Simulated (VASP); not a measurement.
# NaH (Fm-3m) in VASP: notebook

Runs on NaH. Level: PBEsol. Tasks: elastic constants.

Program: VASP 6.6.1. These are calculated values, not measurements. Logs are shortened: lines on timing, memory, paths and dates and some standing lists are left out, and cuts for length are marked.

### Step 1. The cell of the first run

It takes space group Fm-3m (No. 225, cubic). Conventional cell: a = 4.678 Å, b = 4.678 Å, c = 4.678 Å, α = 90.00°, β = 90.00°, γ = 90.00°. Within 3.1 Å of Na (site symmetry m-3m) lie 6 H at 2.34 Å. Within 3.1 Å of H (site symmetry m-3m) lie 6 Na at 2.34 Å.

### Step 2. Elastic constants, PBEsol

INCAR reads:

```
PREC = Accurate
ENCUT = 600
EDIFF = 1E-8
ISMEAR = 0
SIGMA = 0.01
LREAL = F
LASPH = T
NELM = 80
ALGO = Normal
ISIF = 3
LWAVE = F
LCHARG = T
GGA = PS
IBRION = 6
NFREE = 2
POTIM = 0.015
NSW = 1
```

KPOINTS reads:

```
regular mesh
0
Gamma
  8 8 8
```

POSCAR reads:

```
NaH
1.0
    0.0000000000      2.3389700898      2.3389700898
    2.3389700898      0.0000000000      2.3389700898
    2.3389700898      2.3389700898      0.0000000000
Na H
1 1
Direct
    0.0000000000      0.0000000000      0.0000000000
    0.5000000000      0.5000000000      0.5000000000
```

Potentials or basis: VASP PAW PBE potentials, release 64 (Na_pv, H).

Run with:

```
$ cat potpaw_PBE.64/Na_pv/POTCAR potpaw_PBE.64/H/POTCAR > POTCAR
$ mpirun -np 1 vasp_std > vasp.out
```

OUTCAR:

```text
PREC = Accurate
   ENCUT = 600
   EDIFF = 1E-8
   ISMEAR = 0
   LREAL = F
   LASPH = T
   NELM = 80
   ISIF = 3
   GGA = PS
   IBRION = 6
   NFREE = 2
   POTIM = 0.015
   NSW = 1

 ion  position               nearest neighbor table
   1  0.000  0.000  0.000-
   2  0.500  0.500  0.500-

  LATTYP: Found a face centered cubic cell.
 ALAT       =     4.6779401796

  Lattice vectors:

 A1 = (   0.0000000000,   2.3389700898,   2.3389700898)
 A2 = (   2.3389700898,   0.0000000000,   2.3389700898)
 A3 = (   2.3389700898,   2.3389700898,   0.0000000000)

Analysis of symmetry for initial positions (statically):
=====================================================================
 Subroutine PRICEL returns:
 Original cell was already a primitive cell.

 Routine SETGRP: Setting up the symmetry group for a
 face centered cubic supercell.

 Subroutine GETGRP returns: Found 48 space group operations
 (whereof 48 operations were pure point group operations)
 out of a pool of 48 trial point group operations.

The static configuration has the point symmetry O_h .

Analysis of symmetry for dynamics (positions and initial velocities):
=====================================================================
 Subroutine PRICEL returns:
 Original cell was already a primitive cell.

 Routine SETGRP: Setting up the symmetry group for a
 face centered cubic supercell.

 Subroutine GETGRP returns: Found 48 space group operations
 (whereof 48 operations were pure point group operations)
 out of a pool of 48 trial point group operations.

The dynamic configuration has the point symmetry O_h .

 Subroutine INISYM returns: Found 48 space group operations
 (whereof 48 operations are pure point group operations),
 and found     1 'primitive' translations

----------------------------------------------------------------------------------------

                                     Primitive cell

  volume of cell :      25.5920

  direct lattice vectors                    reciprocal lattice vectors
     0.000000000  2.338970090  2.338970090    -0.213769301  0.213769301  0.213769301
     2.338970090  0.000000000  2.338970090     0.213769301 -0.213769301  0.213769301
     2.338970090  2.338970090  0.000000000     0.213769301  0.213769301 -0.213769301

  length of vectors
     3.307803223  3.307803223  3.307803223     0.370259290  0.370259290  0.370259290

  position of ions in fractional coordinates (direct lattice)
     0.000000000  0.000000000  0.000000000
     0.500000000  0.500000000  0.500000000

  ion indices of the primitive-cell ions
   primitive index   ion index
                 1           1
                 2           2

----------------------------------------------------------------------------------------

 KPOINTS: regular mesh

Automatic generation of k-mesh.
 Grid dimensions read from file:
 generate k-points for:    8    8    8

 Generating k-lattice:
[... 99 lines left out ...]
 NGX is ok and might be reduce to    28
   NGX = 13   NGY = 13   NGZ = 13

--------------------------------------- Ionic step        1  -------------------------------------------

 number of electron       8.0000007 magnetization

 Free energy of the ion-electron system (eV)
  ---------------------------------------------------
  ext. energy  EPLUGINS =         0.00000000
  ---------------------------------------------------
  free energy    TOTEN  =        -5.07428613 eV

  energy without entropy =       -5.07428613  energy(sigma->0) =       -5.07428613

------------------------ aborting loop because EDIFF is reached ----------------------------------------

  FORCE on cell =-STRESS in cart. coord.  units (eV):
  Direction    XX          YY          ZZ          XY          YZ          ZX
  --------------------------------------------------------------------------------------
  -------------------------------------------------------------------------------------
  Total        0.3216181      0.3216181      0.3216181      0.0000000     -0.0000000      0.0000000
  in kB       20.1347862     20.1347862     20.1347862      0.0000000     -0.0000000      0.0000000
  external PRESSURE =      20.1347862 kB  Pullay stress =       0.0000000 kB
[... 89 lines left out ...]
  FREE ENERGIE OF THE ION-ELECTRON SYSTEM (eV)
  ---------------------------------------------------
  free  energy   TOTEN  =        -5.0682728043 eV

  energy  without entropy=       -5.0682728043  energy(sigma->0) =       -5.06827280

[... ionic steps 4 to 14 ...]

--------------------------------------- Ionic step       15  -------------------------------------------

 number of electron       8.0000003 magnetization

------------------------ aborting loop because EDIFF is reached ----------------------------------------
[... 67 lines left out ...]
--------------------------------------- Ionic step       17  -------------------------------------------

 number of electron       8.0000007 magnetization

 Free energy of the ion-electron system (eV)
  ---------------------------------------------------
  ext. energy  EPLUGINS =         0.00000000
  ---------------------------------------------------
  free energy    TOTEN  =        -5.07414514 eV

  energy without entropy =       -5.07414514  energy(sigma->0) =       -5.07414514

 E-fermi :  -0.6805     XC(G=0):  -8.2298

 val. band max:       -0.7653946075   @ k =   0.5000   0.2500  -0.2500
 cond. band min:       2.9523401964   @ k =   0.5000   0.0000   0.0000
 fundamental gap:      3.7177348039
 Fermi energy:        -0.6804781842

 k-point     1 :       0.0000    0.0000    0.0000
  band No.  band energies     occupation
      1     -22.6066      2.00000
      2     -22.6066      2.00000
      3     -22.6066      2.00000
      4      -4.7768      2.00000
      5      10.5353      0.00000
      6      15.3643      0.00000
      7      15.3643      0.00000
      8      15.3654      0.00000
[... 243 lines left out ...]
 k-point    24 :      -0.3750    0.2500    0.1250
  band No.  band energies     occupation
      1     -22.7202      2.00000
      2     -22.6555      2.00000
      3     -22.6330      2.00000
      4      -1.3032      2.00000
      5       3.7814      0.00000
      6       7.2425      0.00000
      7      10.7355      0.00000
      8      14.9673      0.00000

 [... further k-points ...]
[... 5 lines left out ...]
  --------------------------------------------------------------------------------------
  -------------------------------------------------------------------------------------
  Total        0.3231473      0.3214752      0.3214752      0.0000000     -0.0000000      0.0000000
  in kB       20.2305252     20.1258405     20.1258405      0.0000000     -0.0000000      0.0000000
  external PRESSURE =      20.1607354 kB  Pullay stress =       0.0000000 kB
[... 17 lines left out ...]
  FREE ENERGIE OF THE ION-ELECTRON SYSTEM (eV)
  ---------------------------------------------------
  free  energy   TOTEN  =        -5.0741451374 eV

  energy  without entropy=       -5.0741451374  energy(sigma->0) =       -5.07414514

 INTERNAL STRAIN TENSORS FROM STRAINED CELLS
 ============================================

 INTERNAL STRAIN TENSOR FOR ION    1 for displacements in x,y,z  (eV/Angst):
          X           Y           Z          XY          YZ          ZX
  --------------------------------------------------------------------------------
  x     0.00000     0.00000     0.00000     0.00000    -0.00000    -0.00000
  y     0.00000    -0.00000    -0.00000    -0.00000    -0.00000    -0.00000
  z    -0.00000    -0.00000     0.00000     0.00000     0.00000     0.00000

 INTERNAL STRAIN TENSORS FROM DISPLACED ATOMS
 ============================================

 INTERNAL STRAIN TENSOR FOR ION    1 for displacements in x,y,z  (eV/Angst):
          X           Y           Z          XY          YZ          ZX
  --------------------------------------------------------------------------------
  x     0.00000     0.00000     0.00000     0.00000     0.00000     0.00000
  y     0.00000     0.00000     0.00000     0.00000     0.00000     0.00000
  z     0.00000     0.00000     0.00000     0.00000     0.00000     0.00000

 INTERNAL STRAIN TENSOR FOR ION    2 for displacements in x,y,z  (eV/Angst):
          X           Y           Z          XY          YZ          ZX
  --------------------------------------------------------------------------------
  x     0.00000     0.00000     0.00000     0.00000     0.00000     0.00000
  y     0.00000     0.00000     0.00000     0.00000     0.00000     0.00000
  z     0.00000     0.00000     0.00000     0.00000     0.00000     0.00000

 Eigenvectors and eigenvalues of the dynamical matrix
 ----------------------------------------------------

   1 f  =   17.903963 THz   112.493916 2PiTHz  597.211916 cm-1    74.044807 meV
             X         Y         Z           dx          dy          dz
      0.000000  0.000000  0.000000    -0.176154   -0.106259   -0.000000
      2.338970  2.338970  2.338970     0.837959    0.505473   -0.000000
[... 21 lines left out ...]
   6 f/i=    0.028441 THz     0.178702 2PiTHz    0.948700 cm-1     0.117624 meV
             X         Y         Z           dx          dy          dz
      0.000000  0.000000  0.000000     0.277558   -0.130974   -0.929239
      2.338970  2.338970  2.338970     0.058348   -0.027533   -0.195343

--------------------------------------------------------------------------------------------------------

 ELASTIC MODULI CONTR FROM IONIC RELAXATION (kBar)
 Direction    XX          YY          ZZ          XY          YZ          ZX
 --------------------------------------------------------------------------------
 XX           0.0000      0.0000      0.0000      0.0000      0.0000      0.0000
 YY           0.0000      0.0000      0.0000      0.0000      0.0000      0.0000
 ZZ           0.0000      0.0000      0.0000      0.0000      0.0000      0.0000
 XY           0.0000      0.0000      0.0000      0.0000      0.0000      0.0000
 YZ           0.0000      0.0000      0.0000      0.0000      0.0000      0.0000
 ZX           0.0000      0.0000      0.0000      0.0000      0.0000      0.0000
 --------------------------------------------------------------------------------

 TOTAL ELASTIC MODULI (kBar)
 Direction    XX          YY          ZZ          XY          YZ          ZX
 --------------------------------------------------------------------------------
 XX         612.5608    132.4420    132.4420      0.0000     -0.0000     -0.0000
 YY         132.4420    612.5608    132.4420      0.0000     -0.0000      0.0000
 ZZ         132.4420    132.4420    612.5608     -0.0000      0.0000     -0.0000
 XY           0.0000      0.0000     -0.0000    237.2747     -0.0000     -0.0000
 YZ          -0.0000     -0.0000      0.0000     -0.0000    237.2747     -0.0000
 ZX          -0.0000      0.0000     -0.0000     -0.0000     -0.0000    237.2747
 --------------------------------------------------------------------------------
```

It took 94 s on 1 thread of Intel Xeon 6975P-C (Granite Rapids), shared host; peak memory 0.21 GiB.

Results:

```
Elastic constants C11, C12, C44                         : 63, 15, 24 GPa
Voigt bulk modulus                                      : 31 GPa
Highest phonon frequency at Γ, LO-TO splitting left out : 597 cm⁻¹
```

Phonon frequencies in cm⁻¹ (negative: imaginary):
```tsv
q point	frequencies
(0.000, 0.000, 0.000)	-1 -1 -1 597 597 597
```

Elastic tensor in Voigt notation (GPa, in the Cartesian axes of the cell as first typed):
```
63 15 15  0  0  0
15 63 15  0  0  0
15 15 63  0  0  0
 0  0  0 24  0  0
 0  0  0  0 24  0
 0  0  0  0  0 24
```

Clamped-ion elastic tensor (GPa):
```
63 15 15  0  0  0
15 63 15  0  0  0
15 15 63  0  0  0
 0  0  0 24  0  0
 0  0  0  0 24  0
 0  0  0  0  0 24
```

On the elastic constants: the cell is under a pressure of 2.0 GPa, the mean of the first three numbers on OUTCAR's first "in kB" line. VASP's IBRION = 6 tables leave the pressure out of the nine constants of the upper-left block (C11, C12, …, C33). This is a convention, and it matters only for a stressed cell: the moduli and the test of stability need the slopes of stress against strain, which include it. So 2.0 GPa was added to those nine, and the others, such as C44, are unchanged. That makes C11 63 GPa in place of 61, and the Voigt bulk modulus 31 GPa in place of 29. The table in the OUTCAR excerpt is as VASP printed it.

Caveat: the cell is under stress, which shifts elastic constants; the PAW data sets were made with another functional, which shifts forces and pressure a little.

### Step 3. Elastic constants, PBEsol

This run uses another cell than the first one, of 13.23 Å³/atom, 1.034 times its volume.

INCAR: that of step 2 with these lines changed.

```diff
@@ -7,3 +7,3 @@
 LASPH = T
-NELM = 80
+NELM = 100
 ALGO = Normal
@@ -13,2 +13,3 @@
 GGA = PS
+NBANDS = 11
 IBRION = 6
```

KPOINTS is that of step 2.

POSCAR reads:

```
NaH
1.0
    0.0000000000      2.3650085200      2.3650085200
    2.3650085200      0.0000000000      2.3650085200
    2.3650085200      2.3650085200      0.0000000000
Na H
1 1
Direct
    0.0000000000      0.0000000000      0.0000000000
    0.5000000000      0.5000000000      0.5000000000
```

Potentials or basis: VASP PAW PBE potentials, release 64 (Na_pv, H).

Run with:

```
$ cat potpaw_PBE.64/Na_pv/POTCAR potpaw_PBE.64/H/POTCAR > POTCAR
$ mpirun -np 1 vasp_std > vasp.out
```

Wall time 2.2 min (1 thread of Intel Xeon 6975P-C (Granite Rapids), shared host); peak memory 0.22 GiB.

It converged, with:

```yaml
Elastic_constants_C11_C12_C44: 56, 14, 23 GPa
Voigt_bulk_modulus: 28 GPa
Highest_phonon_frequency_at_Γ_LO-TO_splitting_left_out: 563 cm⁻¹
```

Phonon frequencies in cm⁻¹ (negative: imaginary):
```csv
q point,frequencies
"(0.000, 0.000, 0.000)",0 0 0 563 563 563
```

Elastic tensor in Voigt notation (GPa, in the Cartesian axes of the cell as first typed):
```
56 14 14  0  0  0
14 56 14  0  0  0
14 14 56  0  0  0
 0  0  0 23  0  0
 0  0  0  0 23  0
 0  0  0  0  0 23
```

Clamped-ion elastic tensor (GPa):
```
56 14 14  0  0  0
14 56 14  0  0  0
14 14 56  0  0  0
 0  0  0 23  0  0
 0  0  0  0 23  0
 0  0  0  0  0 23
```

On the elastic constants: here the cell is under a pressure of 1.0 GPa, so 1.0 GPa was added to the nine constants of the upper-left block (C11, C12, …, C33). That makes C11 56 GPa in place of 55, and the Voigt bulk modulus 28 GPa in place of 27.

Caveat: the cell is under stress, which shifts elastic constants; the PAW data sets were made with another functional, which shifts forces and pressure a little.

### Step 4. Elastic constants, PBEsol

This run uses another cell than the first one, of 13.75 Å³/atom, 1.075 times its volume.

INCAR reads:

```
SYSTEM = NaH
PREC = Accurate
ENCUT = 600
EDIFF = 1E-8
ISMEAR = 0
SIGMA = 0.01
LREAL = .False.
LASPH = .True.
NELM = 100
ALGO = Normal
ISIF = 3
LWAVE = .False.
LCHARG = .False.
GGA = PS
IBRION = 6
NFREE = 2
POTIM = 0.015
NSW = 1
```

KPOINTS reads:

```
regular mesh
0
Gamma
  8 8 8
  0 0 0
```

POSCAR reads:

```
NaH
1.0
    0.0000000000      2.3956745027      2.3956745027
    2.3956745027      0.0000000000      2.3956745027
    2.3956745027      2.3956745027      0.0000000000
Na H
1 1
Direct
    0.0000000000      0.0000000000      0.0000000000
    0.5000000000      0.5000000000      0.5000000000
```

Run with:

```
$ cat potpaw_PBE.64/Na_pv/POTCAR potpaw_PBE.64/H/POTCAR > POTCAR
$ mpirun -np 1 vasp_std > vasp.out
```

It took 97 s on 1 thread of Intel Xeon 6975P-C (Granite Rapids), shared host; peak memory 0.22 GiB.

It converged, with:

- Elastic constants C11, C12, C44: 48, 12, 22 GPa
- Voigt bulk modulus: 24 GPa
- Highest phonon frequency at Γ, LO-TO splitting left out: 525 cm⁻¹

Phonon frequencies in cm⁻¹ (negative: imaginary):
```
              q point           frequencies
(0.000, 0.000, 0.000)  -1 -1 -1 525 525 525
```

Elastic tensor in Voigt notation (GPa, in the Cartesian axes of the cell as first typed):
```
48 12 12  0  0  0
12 48 12  0  0  0
12 12 48  0  0  0
 0  0  0 22  0  0
 0  0  0  0 22  0
 0  0  0  0  0 22
```

Clamped-ion elastic tensor (GPa):
```
48 12 12  0  0  0
12 48 12  0  0  0
12 12 48  0  0  0
 0  0  0 22  0  0
 0  0  0  0 22  0
 0  0  0  0  0 22
```

Caveat: the PAW data sets were made with another functional, which shifts forces and pressure a little.
